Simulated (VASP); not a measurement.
BiW (rocksalt type): relaxation of cell and atoms with PBE

BiW (rocksalt type):

```
CELL_PARAMETERS angstrom
0.00000 2.66478 2.66478
2.66478 0.00000 2.66478
2.66478 2.66478 0.00000
ATOMIC_POSITIONS crystal
W 0.00000 0.00000 0.00000
Bi 0.50000 0.50000 0.50000
```

```json
{"Program": "VASP 6.6.1", "Task": "relaxation of cell and atoms", "Functional": "PBE", "Potentials or basis": "VASP PAW PBE potentials, release 64 (W_sv, Bi_d)", "Cutoff": "600 eV", "k mesh": "12 × 12 × 12", "Occupations": "fermi-dirac, width 0.1 eV", "Spin": "no spin polarisation", "Target pressure": "38 GPa", "Dipole correction": "no", "Further INCAR settings": "ALGO = Normal; EDIFF = 1e-06; IBRION = 2; EDIFFG = -0.005; NSW = 60; ISIF = 3"}
```

```yaml
Relaxed_volume: 18.98 Å³/atom
Relaxed_cell: a = 3.772 Å, b = 3.772 Å, c = 3.772 Å, α = 60.00°, β = 60.00°, γ = 60.00°
Space_group_after_relaxing_to_0.1_Å: Fm-3m (No. 225)
Energy_change_on_relaxing_the_run_minimises_the_enthalpy: -12.8 meV/atom
Ionic_steps: 3
Pressure_after_relaxing: 38.0 GPa
Band_gap_on_the_k_mesh: zero (an odd number of electrons rules out a gap without spin polarisation)
```

Step by step:
```csv
step,energy change (eV),largest force (eV/Å),pressure (GPa),volume (Å³)
1,0.0000,0.0000,38.76,37.85
2,-0.1135,0.0000,35.28,38.34
3,-0.0256,0.0000,38.03,37.95
```

Final structure:
```
W Bi
1.0
     0.00000    2.66729    2.66729
     2.66729    0.00000    2.66729
     2.66729    2.66729    0.00000
W Bi
1 1
Direct
  0.00000 0.00000 0.00000
  0.50000 0.50000 0.50000
```

Levels at points of the mesh, in eV from the Fermi level:
```csv
k point,band 13,band 14,band 15,band 16,band 17,band 18
"(0.00, 0.00, 0.00)",-1.60,-0.58,-0.58,1.63,1.63,1.63
"(0.50, 0.00, 0.00)",-4.37,-0.13,-0.13,0.29,3.71,7.02
"(0.50, 0.50, 0.00)",-1.63,-1.63,0.23,0.73,0.73,1.07
```

Run time: 97 s on 1 thread of Intel(R) Xeon(R) Platinum 8259CL CPU @ 2.50GHz (Skylake/Cascade Lake), with other jobs on the host, peak memory 0.22 GiB.

Caveat: the cell is relaxed towards a set pressure, so the run minimises the enthalpy, not the energy; spin-orbit coupling is left out, which moves the levels of the heavy elements.
